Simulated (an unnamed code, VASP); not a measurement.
## Hf7S in VASP and in the unnamed code

File INCAR:

```
SYSTEM = Hf7S
PREC = Accurate ; ENCUT = 600
EDIFF = 1E-7 ; ISMEAR = 0
SIGMA = 0.2 ; LREAL = .False.
LASPH = .True. ; NELM = 80
ALGO = Normal ; ISIF = 3
LWAVE = .False. ; LCHARG = .False.
GGA = PE ; IBRION = 2
NSW = 36 ; EDIFFG = -0.08
```

Contents of KPOINTS:

```
Automatic mesh
0
Gamma
  6 6 1
  0 0 0
```

The input POSCAR:

```
Hf7S
1.0
    3.1700000000      0.0000000000      0.0000000000
   -1.5850000000      2.7453005300      0.0000000000
    0.0000000000      0.0000000000     17.9000000000
Hf S
7 1
Direct
    0.3333333300      0.6666666700      0.0980000000
    0.3333333300      0.6666666700      0.9020000000
    0.6666666700      0.3333333300      0.7680000000
    0.3333333300      0.6666666700      0.3660000000
    0.6666666700      0.3333333300      0.5000000000
    0.6666666700      0.3333333300      0.2320000000
    0.3333333300      0.6666666700      0.6340000000
    0.0000000000      0.0000000000      0.0000000000
```

Input for the unnamed code:

```yaml
crystal:
  lattice:
    - [3.17, 0.0, 0.0]
    - [-1.585, 2.74530053, 0.0]
    - [0.0, 0.0, 17.9]
  atoms:
    - { symbol: Hf, position: [0.33333333, 0.66666667, 0.098] }
    - { symbol: Hf, position: [0.33333333, 0.66666667, 0.902] }
    - { symbol: Hf, position: [0.66666667, 0.33333333, 0.768] }
    - { symbol: Hf, position: [0.33333333, 0.66666667, 0.366] }
    - { symbol: Hf, position: [0.66666667, 0.33333333, 0.5] }
    - { symbol: Hf, position: [0.66666667, 0.33333333, 0.232] }
    - { symbol: Hf, position: [0.33333333, 0.66666667, 0.634] }
    - { symbol: S, position: [0.0, 0.0, 0.0] }
basis:
  ecutwfc: 420
kpoints:
  mp_grid: { grid: [6, 6, 1] }
hamiltonian:
  xc: pbe
scf:
  occupations: { method: gaussian, width: 0.2 }
  lower_state_search: "off"
output:
  forces: true
  stress: true
  eigenvalues: true
relax:
  adjacent_minimum: "off"
  f_tol: 0.08
  max_steps: 16
  cell: { stress_tol: 0.8 }
```

Alike in both runs: task relaxation of cell and atoms; functional PBE; k mesh 6 × 6 × 1; occupations gaussian, width 0.2 eV; no spin polarisation.

|  | VASP | unnamed code |
| --- | --- | --- |
| version | VASP 6.6.1 | unnamed code |
| potentials or method | VASP PAW PBE potentials, release 64 (Hf_pv, S) | scalar-relativistic, plane waves, PAW |
| plane-wave cutoff (eV) | 600 | 420 |
| valence electrons in the cell | 76 | 188 |

```tsv
	VASP	unnamed code	unnamed code less VASP
gap on the k mesh at the Fermi level, each at its own relaxed structure (eV)	none	none	-
relaxed volume (Å³/atom)	21.38	21.52	+0.140
relaxed length of the cell vector where the two differ most in proportion (Å)	3.254	3.263	+0.0092
```

A gap of «none» marks a metal or a gap that the smearing closes. VASP's potentials hold 76 valence electrons a cell and the unnamed code's 188, so a difference there can come from the potentials and not from the codes.

The k mesh is coarse, so the values compare programs but aren't converged. Spin-orbit coupling is off throughout.

How long it took:

- unnamed code: 45 s of wall time on 1 thread of an Intel Xeon 6975P-C (Granite Rapids), started by `dft run input.yaml --threads 1 --pin off --max-ram 2560MiB --backend cpu --events-out ev --progress --plain --runs-dir out`.

Each run was timed once on a host shared with other jobs, which can slow it. The unnamed code's time covers its whole relaxation, of 5 steps. The unnamed code was a development build. These times show the scale of the cost.
